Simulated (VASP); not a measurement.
# Al2O3: single point with PBE

Al2O3:

```
CELL_PARAMETERS angstrom
1.48976 0.86011 5.72956
-1.48976 0.86011 5.72956
0.00000 -1.72023 5.72956
ATOMIC_POSITIONS crystal
Al 0.79903 0.79903 0.79903
Al 0.30677 0.30677 0.30677
O 0.97183 0.97183 0.97183
O 0.41788 0.41788 0.41788
O 0.19348 0.19348 0.19348
```

This cell differs from its parent crystal: atoms shifted along a free coordinate.

* Program: VASP 6.6.1
* Task: single point
* Functional: PBE
* Potentials or basis: VASP PAW PBE potentials, release 64 (Al, O)
* Cutoff: 600 eV
* k mesh: 9 × 9 × 9
* Occupations: gaussian, width 0.05 eV
* Spin: no spin polarisation
* Dipole correction: no
* Further INCAR settings: ALGO = Normal; EDIFF = 1e-06; NBANDS = 20

| Property | Result |
| --- | --- |
| Pressure | 13.4 GPa |
| Largest force | 3.127 eV/Å |
| Band gap on the k mesh | 4.26 eV |

Forces in eV/Å, atoms in the order of the input:
```
Al   0.000  0.000  3.127
Al   0.000  0.000 -1.542
O    0.000  0.000  0.595
O    0.000  0.000 -1.253
O    0.000  0.000 -0.927
```

Stress tensor (GPa, compression positive):
```
14.62  0.00  0.00
 0.00 14.62  0.00
 0.00  0.00 11.09
```

Levels at points of the mesh, in eV from the valence-band top:
```csv
k point,band 8,band 9,band 10,band 11,band 12,band 13,band 14,band 15,band 16,band 17
"(0.00, 0.00, 0.00)",-2.62,-2.62,-0.50,-0.50,0.00,4.26,7.70,8.24,12.73,12.73
```

It took 6.7 min on 1 thread of Intel Xeon 8259CL, with other jobs on the host, peak memory 0.33 GiB.

Caveat: the cell differs from its parent crystal (atoms shifted along a free coordinate); the cell stands under pressure; an odd mesh through Γ misses points on the zone boundary, where band edges can lie; forces of over 1 eV/Å act on the atoms, so gaps and moduli don't describe the material at rest.
